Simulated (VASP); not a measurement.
# BiC (Fm-3m) in VASP: settings compared

Aim: see how the results for BiC move with the level of theory and the settings. Levels: r2SCAN+D3(BJ), r2SCAN. Tasks: relaxation of cell and atoms.

Program: VASP 6.6.1. These are calculated values, not measurements. Logs are shortened: lines on timing, memory, paths and dates and some standing lists are left out, and cuts for length are marked.

**1. The cell of the first run**

It takes space group Fm-3m (No. 225, cubic). The conventional cell has a = 5.568 Å, b = 5.568 Å, c = 5.568 Å, α = 90.00°, β = 90.00°, γ = 90.00°. Bi (site symmetry m-3m) has 6 C at 2.78 Å within 3.7 Å. Within 3.7 Å of C (site symmetry m-3m) lie 6 Bi at 2.78 Å.

**2. Relaxation of cell and atoms, r2SCAN+D3(BJ)**

File POSCAR:

```
BiC
1.0
    0.0000000000      2.7839160000      2.7839160000
    2.7839160000      0.0000000000      2.7839160000
    2.7839160000      2.7839160000      0.0000000000
Bi C
1 1
Direct
    0.0000000000      0.0000000000      0.0000000000
    0.5000000000      0.5000000000      0.5000000000
```

File INCAR.step1:

```
  PREC = Accurate
  ENCUT = 660
  ISMEAR = -4
  SIGMA = 0.1
  LREAL = F
  LASPH = T
  NELM = 120
  GGA = PE
  ALGO = Normal
  EDIFF = 1E-5
  LWAVE = T
  LCHARG = F
  GGA_COMPAT = F
  IBRION = 2
  ISIF = 3
  EDIFFG = -0.005
  NELMIN = 4
  NSW = 100
```

File INCAR.step2:

```
  PREC = Accurate
  ENCUT = 660
  EDIFF = 1E-7
  ISMEAR = -4
  SIGMA = 0.1
  LREAL = F
  LASPH = T
  NELM = 120
  ALGO = Normal
  ISIF = 3
  LWAVE = F
  LCHARG = F
  METAGGA = R2SCAN
  LMIXTAU = T
  IVDW = 12
  VDW_S6 = 1.0
  VDW_S8 = 0.78981345
  VDW_A1 = 0.49484001
  VDW_A2 = 5.73083694
  IBRION = 2
  NSW = 60
  EDIFFG = -0.01
  ISTART = 1
  GGA_COMPAT = F
  NELMIN = 4
```

File KPOINTS:

```
Automatic mesh
0
Gamma
  6 6 6
```

Potentials or basis: VASP PAW PBE potentials, release 64 (Bi_d, C).

Launch:

```sh
$ cat potpaw_PBE.64/Bi_d/POTCAR potpaw_PBE.64/C/POTCAR > POTCAR
$ cp INCAR.step1 INCAR
$ mpirun -np 1 vasp_std > vasp.out
$ cp INCAR.step2 INCAR
$ mpirun -np 1 vasp_std > vasp.out
```

OUTCAR:

```text
PREC = Accurate
   ENCUT = 660
   EDIFF = 1E-7
   ISMEAR = -4
   LREAL = F
   LASPH = T
   NELM = 120
   ISIF = 3
   METAGGA = R2SCAN
   IVDW = 12
   IBRION = 2
   NSW = 60
   EDIFFG = -0.01
   ISTART = 1
   NELMIN = 4
 IVDW          = 12

 ion  position               nearest neighbor table
   1  0.000  0.000  0.000-   2 2.78   2 2.78   2 2.78   2 2.78   2 2.78   2 2.78
   2  0.500  0.500  0.500-   1 2.78   1 2.78   1 2.78   1 2.78   1 2.78   1 2.78

  LATTYP: Found a face centered cubic cell.
 ALAT       =     5.5678320000

  Lattice vectors:

 A1 = (   0.0000000000,   2.7839160000,   2.7839160000)
 A2 = (   2.7839160000,   0.0000000000,   2.7839160000)
 A3 = (   2.7839160000,   2.7839160000,   0.0000000000)

Analysis of symmetry for initial positions (statically):
=====================================================================
 Subroutine PRICEL returns:
 Original cell was already a primitive cell.

 Routine SETGRP: Setting up the symmetry group for a
 face centered cubic supercell.

 Subroutine GETGRP returns: Found 48 space group operations
 (whereof 48 operations were pure point group operations)
 out of a pool of 48 trial point group operations.

The static configuration has the point symmetry O_h .

Analysis of symmetry for dynamics (positions and initial velocities):
=====================================================================
 Subroutine PRICEL returns:
 Original cell was already a primitive cell.

 Routine SETGRP: Setting up the symmetry group for a
 face centered cubic supercell.

 Subroutine GETGRP returns: Found 48 space group operations
 (whereof 48 operations were pure point group operations)
 out of a pool of 48 trial point group operations.

The dynamic configuration has the point symmetry O_h .

 Subroutine INISYM returns: Found 48 space group operations
 (whereof 48 operations are pure point group operations),
 and found     1 'primitive' translations

----------------------------------------------------------------------------------------

                                     Primitive cell

  volume of cell :      43.1517

  direct lattice vectors                    reciprocal lattice vectors
     0.000000000  2.783916000  2.783916000    -0.179603120  0.179603120  0.179603120
     2.783916000  0.000000000  2.783916000     0.179603120 -0.179603120  0.179603120
     2.783916000  2.783916000  0.000000000     0.179603120  0.179603120 -0.179603120

  length of vectors
     3.937051764  3.937051764  3.937051764     0.311081729  0.311081729  0.311081729

  position of ions in fractional coordinates (direct lattice)
     0.000000000  0.000000000  0.000000000
     0.500000000  0.500000000  0.500000000

  ion indices of the primitive-cell ions
   primitive index   ion index
                 1           1
                 2           2

----------------------------------------------------------------------------------------

 KPOINTS: Automatic mesh

Automatic generation of k-mesh.
 Grid dimensions read from file:
 generate k-points for:    6    6    6

 Generating k-lattice:

  Cartesian coordinates                     Fractional coordinates (reciprocal lattice)
    -0.029933853  0.029933853  0.029933853     0.166666667  0.000000000  0.000000000
     0.029933853 -0.029933853  0.029933853     0.000000000  0.166666667  0.000000000
     0.029933853  0.029933853 -0.029933853     0.000000000  0.000000000  0.166666667

  Length of vectors
     0.051846955  0.051846955  0.051846955

  Shift w.r.t. Gamma in fractional coordinates (k-lattice)
     0.000000000  0.000000000  0.000000000

 TETIRR: Found     35 inequivalent tetrahedra from     1296

 Subroutine IBZKPT returns following result:
 ===========================================

 Found     16 irreducible k-points:

 Following reciprocal coordinates:
            Coordinates               Weight
  0.000000  0.000000  0.000000      1.000000
  0.166667  0.000000  0.000000      8.000000
  0.333333  0.000000  0.000000      8.000000
  0.500000  0.000000  0.000000      4.000000
  0.166667  0.166667  0.000000      6.000000
  0.333333  0.166667  0.000000     24.000000
[... 8 lines left out ...]
 -0.333333  0.333333  0.166667     24.000000
 -0.333333  0.500000  0.166667     12.000000
   k-points           NKPTS =     16   k-points in BZ     NKDIM =     16   number of bands    NBANDS=     13
   number of dos      NEDOS =    301   number of ions     NIONS =      2
   total plane-waves  NPLWV =  46656
   dimension x,y,z NGX =    36 NGY =   36 NGZ =   36
   dimension x,y,z NGXF=    72 NGYF=   72 NGZF=   72
   ions per type =               1   1
   NGX,Y,Z   is equivalent  to a cutoff of  15.20, 15.20, 15.20 a.u.
   NGXF,Y,Z  is equivalent  to a cutoff of  30.40, 30.40, 30.40 a.u.
 SYSTEM =  unknown system
   PREC   = accura    normal or accurate (medium, high low for compatibility)
   ISTART =      1    job   : 0-new  1-cont  2-samecut
   ICHARG =      0    charge: 1-file 2-atom 10-const
   ISPIN  =      1    spin polarized calculation?
   LNONCOLLINEAR =      F non collinear calculations
   LSORBIT =      F    spin-orbit coupling
   LASPH  =      T    aspherical Exc in radial PAW
   ENCUT  =  660.0 eV  48.51 Ry    6.96 a.u.   8.25  8.25  8.25*2*pi/ulx,y,z
   NELM   =    120;   NELMIN=  4; NELMDL=  0     # of ELM steps
   EDIFF  = 0.1E-06   stopping-criterion for ELM
   LREAL  =      F    real-space projection
   EDIFFG = -.1E-01   stopping-criterion for IOM
   NSW    =     60    number of steps for IOM
   IBRION =      2    ionic relax: 0-MD 1-quasi-New 2-CG
   NFREE  =      1    steps in history (QN), initial steepest desc. (CG)
   ISIF   =      3    stress and relaxation
   ISYM   =      2    0-nonsym 1-usesym 2-fastsym
   POTIM  = 0.5000    time-step for ionic-motion
   TEBEG  =    0.0;   TEEND  =   0.0 temperature during run
   PSTRESS=    0.0 pullay stress
   NELECT =      19.0000    total number of electrons
   NUPDOWN=      -1.0000    fix difference up-down
   EMIN   =  10.00;   EMAX   =-10.00  energy-range for DOS
   EFERMI =   0.00;   METHOD = LEGACY
   ISMEAR =    -4;   SIGMA  =   0.10  broadening in eV -4-tet -1-fermi 0-gaus
   EFERMI_NEDOS =   21; number of points for ismear=-14 and -15
   IALGO  =     38    algorithm
   IMIX   =      4    mixing-type and parameters
     AMIX     =   0.40;   BMIX     =  1.00
     AMIX_MAG =   1.60;   BMIX_MAG =  1.00
  volume/ion in A,a.u.               =      21.58       145.60
  Fermi-wavevector in a.u.,A,eV,Ry     =   1.245451  2.353561 21.104645  1.551148
  Thomas-Fermi vector in A             =   2.379672
   LORBIT       =      0    0 simple, 1 ext, 2 COOP (PROOUT), +10 PAW based schemes
   METAGGA = R2SCAN    functional components
   LHFCALC =     F    Hartree Fock is set to
   AEXX    =    0.0000 exact exchange contribution
   IVDW    =    12    specifies the selected vdW correction
   LEPSILON=     F    determine dielectric tensor
   LRPA    =     F    only Hartree local field effects (RPA)
 conjugate gradient relaxation of ions
 non-spin polarized calculation
 Fermi weights with tetrahedron method witout Bloechl corrections
  energy-cutoff  :      660.00
  volume of cell :       43.15
 maximum number of plane-waves:      1687
 NGX is ok and might be reduce to    36

--------------------------------------- Ionic step        1  -------------------------------------------

 number of electron      19.0000002 magnetization

 Free energy of the ion-electron system (eV)
  ---------------------------------------------------
  ext. energy  EPLUGINS =         0.00000000
  ---------------------------------------------------
  free energy    TOTEN  =       -64.03966818 eV

  energy without entropy =      -64.03966818  energy(sigma->0) =      -64.03966818

------------------------ aborting loop because EDIFF is reached ----------------------------------------

 Edisp (eV)   -0.29476

 E8    (eV) :    -0.1032

  FORCE on cell =-STRESS in cart. coord.  units (eV):
  Direction    XX          YY          ZZ          XY          YZ          ZX
  --------------------------------------------------------------------------------------
  -------------------------------------------------------------------------------------
  Total      -4.48776    -4.48776    -4.48776     0.00000     0.00000    -0.00000
  in kB    -166.62565  -166.62565  -166.62565     0.00000     0.00000    -0.00000
  external pressure =     -166.63 kB  Pullay stress =        0.00 kB
[... 21 lines left out ...]
  energy  without entropy=      -64.3344251394  energy(sigma->0) =      -64.33442514

--------------------------------------- Ionic step        2  -------------------------------------------

 number of electron      19.0000002 magnetization

 E-fermi :  10.4210     XC(G=0): -12.6839

 val. band max:       10.3099937243   @ k =   0.5000   0.3333   0.1667
 cond. band min:      10.7729911892   @ k =   0.1667   0.0000   0.0000
 fundamental gap:      0.4629974649
 Fermi energy:        10.4209815866

 k-point     1 :       0.0000    0.0000    0.0000
  band No.  band energies     occupation
      1     -13.4695      2.00000
      2     -13.4695      2.00000
      3     -13.4695      2.00000
      4     -13.3828      2.00000
      5     -13.3828      2.00000
      6      -6.5720      2.00000
      7       7.6636      2.00000
      8       8.9298      2.00000
      9       8.9298      2.00000
     10       8.9298      1.38187
     11      18.2689      0.00000
     12      18.2689      0.00000
     13      18.2689      0.00000
[... 275 lines left out ...]
  energy  without entropy=      -64.9695199777  energy(sigma->0) =      -64.96951998

--------------------------------------- Ionic step        3  -------------------------------------------

 number of electron      18.9999999 magnetization

 Free energy of the ion-electron system (eV)
  ---------------------------------------------------
  ext. energy  EPLUGINS =         0.00000000
  ---------------------------------------------------
  free energy    TOTEN  =       -64.67690163 eV

  energy without entropy =      -64.67690163  energy(sigma->0) =      -64.67690163

 E-fermi :   9.2385     XC(G=0): -12.2744

 val. band max:        9.1630792943   @ k =   0.5000   0.3333   0.1667
 cond. band min:       9.4400886296   @ k =   0.1667   0.0000   0.0000
 fundamental gap:      0.2770093354
 Fermi energy:         9.2384717840

 k-point     1 :       0.0000    0.0000    0.0000
  band No.  band energies     occupation
      1     -14.4761      2.00000
      2     -14.4761      2.00000
      3     -14.4761      2.00000
      4     -14.4028      2.00000
      5     -14.4028      2.00000
      6      -6.8979      2.00000
      7       5.9622      2.00000
      8       8.0485      2.00000
      9       8.0485      2.00000
     10       8.0485      1.39170
     11      16.5738      0.00000
     12      16.5738      0.00000
     13      16.5738      0.00000
[... 271 lines left out ...]
  FREE ENERGIE OF THE ION-ELECTRON SYSTEM (eV)
  ---------------------------------------------------
  free  energy   TOTEN  =       -65.0399383640 eV

  energy  without entropy=      -65.0399383640  energy(sigma->0) =      -65.03993836

 reached required accuracy - stopping structural energy minimisation
```

Wall time 3.8 min (1 thread of Intel Xeon (Emerald Rapids), shared host); peak memory 0.24 GiB.

What came out:

```
Free energy                           : -65.0399 eV
Relaxed volume                        : 16.46 Å³/atom
Relaxed cell                          : a = 3.597 Å, b = 3.597 Å, c = 3.597 Å, α = 60.00°, β = 60.00°, γ = 60.00°
Space group after relaxing (to 0.1 Å) : Fm-3m (No. 225)
Energy gained by relaxing             : 352.8 meV/atom
Ionic steps                           : 3
Pressure after relaxing               : 0.0 GPa
Band gap on the k mesh                : zero (an odd number of electrons rules out a gap without spin polarisation)
Dispersion energy per atom            : -0.182 eV
```

Step by step:
| step | energy change (eV) | largest force (eV/Å) | pressure (GPa) | volume (Å³) |
| --- | --- | --- | --- | --- |
| 1 | 0.0000 | 0.0000 | -16.66 | 43.15 |
| 2 | -0.6351 | 0.0000 | 10.52 | 30.60 |
| 3 | -0.7055 | 0.0000 | -0.05 | 32.91 |

Final structure:
```xyz
2
Lattice="0.0000 2.5436 2.5436 2.5436 0.0000 2.5436 2.5436 2.5436 0.0000" Properties=species:S:1:pos:R:3 pbc="T T T"
Bi    0.0000    0.0000    0.0000
C     2.5436    2.5436    2.5436
```

Levels at points of the mesh, in eV from the Fermi level:
```tsv
k point	band 6	band 7	band 8	band 9	band 10	band 11	band 12	band 13
(0.00, 0.00, 0.00)	-16.14	-3.28	-1.19	-1.19	-1.19	7.34	7.34	7.34
(0.50, 0.00, 0.00)	-11.96	-11.59	-0.25	-0.25	1.19	2.60	2.64	2.64
(0.50, 0.50, 0.00)	-11.59	-7.30	-6.99	-3.72	-3.72	4.95	8.07	8.23
```

Caveat: the volume moved by over 15 % at a fixed basis, so the end points are rough; the PAW data sets were made with another functional, which shifts forces and pressure a little; spin-orbit coupling is left out, which moves the levels of the heavy elements; an odd number of electrons without spin polarisation forces a metal; a magnetic or distorted state may lie lower; tetrahedron occupations give inexact forces and stress in metals.

**3. Relaxation of cell and atoms, r2SCAN**

POSCAR is that of step 2.

File INCAR.step1:

```
PREC = Accurate
ENCUT = 660
ISMEAR = 1
SIGMA = 0.15
LREAL = F
LASPH = T
NELM = 120
GGA = PE
ALGO = Normal
EDIFF = 1E-5
LWAVE = T
LCHARG = F
GGA_COMPAT = F
IBRION = 2
ISIF = 3
EDIFFG = -0.005
NELMIN = 4
NSW = 100
```

File INCAR.step2:

```
PREC = Accurate
ENCUT = 660
EDIFF = 1E-7
ISMEAR = 1
SIGMA = 0.15
LREAL = F
LASPH = T
NELM = 120
ALGO = Normal
ISIF = 3
LWAVE = F
LCHARG = F
METAGGA = R2SCAN
LMIXTAU = T
IBRION = 2
NSW = 60
EDIFFG = -0.01
ISTART = 1
GGA_COMPAT = F
NELMIN = 4
```

File KPOINTS:

```
regular mesh
0
Gamma
  6 6 6
```

Potentials or basis: VASP PAW PBE potentials, release 64 (Bi_d, C).

Launch:

```sh
$ cat potpaw_PBE.64/Bi_d/POTCAR potpaw_PBE.64/C/POTCAR > POTCAR
$ cp INCAR.step1 INCAR
$ mpirun -np 1 vasp_std > vasp.out
$ cp INCAR.step2 INCAR
$ mpirun -np 1 vasp_std > vasp.out
```

OUTCAR:

```text
PREC = Accurate
   ENCUT = 660
   EDIFF = 1E-7
   ISMEAR = 1
   LREAL = F
   LASPH = T
   NELM = 120
   ISIF = 3
   METAGGA = R2SCAN
   IBRION = 2
   NSW = 60
   EDIFFG = -0.01
   ISTART = 1
   NELMIN = 4

 ion  position               nearest neighbor table
   1  0.000  0.000  0.000-   2 2.78   2 2.78   2 2.78   2 2.78   2 2.78   2 2.78
   2  0.500  0.500  0.500-   1 2.78   1 2.78   1 2.78   1 2.78   1 2.78   1 2.78

  LATTYP: Found a face centered cubic cell.
 ALAT       =     5.5678320000

  Lattice vectors:

 A1 = (   0.0000000000,   2.7839160000,   2.7839160000)
 A2 = (   2.7839160000,   0.0000000000,   2.7839160000)
 A3 = (   2.7839160000,   2.7839160000,   0.0000000000)

Analysis of symmetry for initial positions (statically):
=====================================================================
 Subroutine PRICEL returns:
[... 172 lines left out ...]
  Total       -4.3263045     -4.3263045     -4.3263045     -0.0000000     -0.0000000      0.0000000
  in kB     -160.6309719   -160.6309719   -160.6309719     -0.0000000     -0.0000000      0.0000000
  external PRESSURE =    -160.6309719 kB  Pullay stress =       0.0000000 kB
[... 167 lines left out ...]
--------------------------------------- Ionic step        6  -------------------------------------------

 number of electron      19.0000000 magnetization

 Free energy of the ion-electron system (eV)
  ---------------------------------------------------
  ext. energy  EPLUGINS =         0.00000000
  ---------------------------------------------------
  free energy    TOTEN  =       -64.92173401 eV

  energy without entropy =      -64.91988525  energy(sigma->0) =      -64.92111776

 E-fermi :   8.8353     XC(G=0): -12.2099

 val. band max:        8.7744560744   @ k =  -0.1667   0.1667   0.0000
 cond. band min:       8.9007731027   @ k =   0.5000   0.3333   0.1667
 fundamental gap:      0.1263170284
 Fermi energy:         8.8353453504

 k-point     1 :       0.0000    0.0000    0.0000
  band No.  band energies     occupation
      1     -14.5957      2.00000
      2     -14.5957      2.00000
      3     -14.5957      2.00000
      4     -14.5276      2.00000
      5     -14.5276      2.00000
      6      -6.9799      2.00000
      7       5.5901      2.00000
      8       7.8155      2.00000
      9       7.8155      2.00000
     10       7.8155      2.00000
     11      16.2715      0.00000
     12      16.2715      0.00000
     13      16.2715      0.00000
[... 267 lines left out ...]
  FREE ENERGIE OF THE ION-ELECTRON SYSTEM (eV)
  ---------------------------------------------------
  free  energy   TOTEN  =       -64.9217340077 eV

  energy  without entropy=      -64.9198852518  energy(sigma->0) =      -64.92111776

 reached required accuracy - stopping structural energy minimisation
```

OSZICAR.step1:

```text
N       E                     dE             d eps       ncg     rms          rms(c)
DAV:   1     0.155025035022E+03    0.15503E+03   -0.11258E+04   416   0.191E+03
DAV:   2     0.877243020738E+00   -0.15415E+03   -0.15075E+03   461   0.422E+02
DAV:   3    -0.970713167884E+01   -0.10584E+02   -0.10294E+02   511   0.109E+02
DAV:   4    -0.100439394759E+02   -0.33681E+00   -0.33207E+00   484   0.213E+01
[... 99 lines left out ...]
       N       E                     dE             d eps       ncg     rms          rms(c)
DAV:   1    -0.967870163786E+01   -0.28278E-03   -0.91305E-03   506   0.185E+00    0.931E-02
DAV:   2    -0.967844790902E+01    0.25373E-03   -0.47461E-04   511   0.458E-01    0.392E-02
DAV:   3    -0.967839593850E+01    0.51971E-04   -0.23017E-04   486   0.284E-01    0.519E-03
DAV:   4    -0.967839602062E+01   -0.82123E-07   -0.54595E-06   218   0.280E-02
  15 F= -.96783960E+01 E0= -.96763207E+01  d E =0.165637E-04
```

Wall time 10 min (1 thread of Intel Xeon (Emerald Rapids), shared host); peak memory 0.24 GiB.

What came out:

```
Free energy                           : -64.9217 eV
Relaxed volume                        : 16.68 Å³/atom
Relaxed cell                          : a = 3.613 Å, b = 3.613 Å, c = 3.613 Å, α = 60.00°, β = 60.00°, γ = 60.00°
Space group after relaxing (to 0.1 Å) : Fm-3m (No. 225)
Energy gained by relaxing             : 308.1 meV/atom
Ionic steps                           : 6
Pressure after relaxing               : 0.0 GPa
Band gap on the k mesh                : zero (an odd number of electrons rules out a gap without spin polarisation)
```

The path:
| step | energy change (eV) | largest force (eV/Å) | pressure (GPa) | volume (Å³) |
| --- | --- | --- | --- | --- |
| 1 | 0.0000 | 0.0000 | -16.06 | 43.15 |
| 2 | -0.5481 | 0.0000 | 10.04 | 31.00 |
| 3 | -0.6162 | 0.0000 | -0.25 | 33.43 |
| 4 | -0.6161 | 0.0000 | 0.34 | 33.25 |
| 5 | -0.6162 | 0.0000 | -0.19 | 33.42 |
| 6 | -0.6162 | 0.0000 | 0.00 | 33.36 |

Final structure:
```cif
data_structure
_symmetry_space_group_name_H-M 'P 1'
_symmetry_Int_Tables_number 1
_cell_length_a 3.6133
_cell_length_b 3.6133
_cell_length_c 3.6133
_cell_angle_alpha 60.000
_cell_angle_beta 60.000
_cell_angle_gamma 60.000
_cell_volume 33.36
loop_
_atom_site_label
_atom_site_type_symbol
_atom_site_fract_x
_atom_site_fract_y
_atom_site_fract_z
_atom_site_occupancy
Bi1 Bi 0.00000 0.00000 0.00000 1
C1 C 0.50000 0.50000 0.50000 1
```

Caveat: the volume moved by over 15 % at a fixed basis, so the end points are rough; the PAW data sets were made with another functional, which shifts forces and pressure a little; spin-orbit coupling is left out, which moves the levels of the heavy elements; an odd number of electrons without spin polarisation forces a metal; a magnetic or distorted state may lie lower.

The gap in the log of VASP goes by the Fermi energy; the results here count the filled bands.